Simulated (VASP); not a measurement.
MoS2:

```
CELL_PARAMETERS angstrom
3.22746 0.00000 0.00000
-1.61373 2.79507 0.00000
0.00000 0.00000 6.31247
ATOMIC_POSITIONS crystal
Mo 0.00000 0.00000 0.50000
S 0.33333 0.66667 0.25532
S 0.66667 0.33333 0.74468
```

```yaml
Program: VASP 6.6.1
Task: relaxation of cell and atoms
Functional: BLYP
Dispersion: D3(BJ)
Potentials_or_basis: VASP PAW PBE potentials, release 64 (Mo_sv, S)
Cutoff: 600 eV
k_mesh: 12 × 12 × 6
Occupations: fermi-dirac, width 0.1 eV
Spin: no spin polarisation
```

At the start: pressure 0.5 GPa; volume 18.98 Å³/atom.

Task: Where does the relaxation end?

Result: Over 14 steps the energy falls by 48.9 meV/atom and the volume is 16.98 Å³/atom (-10.5 %); space group P-3m1 (No. 164, to 0.1 Å) before and after.

Step by step:
| step | energy change (eV) | largest force (eV/Å) | pressure (GPa) | volume (Å³) |
| --- | --- | --- | --- | --- |
| 1 | 0.0000 | 0.6445 | 0.51 | 56.94 |
| 2 | -0.0167 | 0.0357 | -3.24 | 57.45 |
| 3 | -0.0173 | 0.1305 | -2.69 | 57.37 |
| 4 | -0.0348 | 0.1138 | -2.37 | 56.62 |
| 5 | -0.0764 | 0.0583 | -1.22 | 54.40 |
| 6 | -0.0878 | 0.1247 | 2.48 | 50.14 |
| 7 | -0.0972 | 0.0002 | 0.64 | 52.07 |
| 8 | -0.1210 | 0.0207 | 0.47 | 51.58 |
| 9 | -0.1449 | 0.0643 | 0.48 | 50.49 |
| 10 | -0.1450 | 0.0682 | 0.48 | 50.42 |
| 11 | -0.1463 | 0.0801 | -0.36 | 50.94 |
| 12 | -0.1463 | 0.0803 | -0.37 | 50.94 |
| 13 | -0.1461 | 0.1014 | 0.44 | 50.96 |
| 14 | -0.1467 | 0.0017 | 0.02 | 50.95 |

Final structure:
```xyz
3
Lattice="3.2362 0.0000 0.0000 -1.6181 2.8027 0.0000 0.0000 0.0000 5.6175" Properties=species:S:1:pos:R:3 pbc="T T T"
Mo    0.0000    0.0000    2.8088
S     0.0000    1.8684    1.2556
S     1.6181    0.9342    4.3619
```

Caveat: the PAW data sets were made with another functional, which shifts forces and pressure a little.

Time and hardware: the BLYP+D3(BJ) cell relaxation behind this (3 atoms in its input) took 15 min (wall time) on one MPI rank of Intel Xeon Platinum 8375C (Ice Lake). The command was `mpirun -np 1 vasp_std > vasp.out`. The host was shared with other jobs.
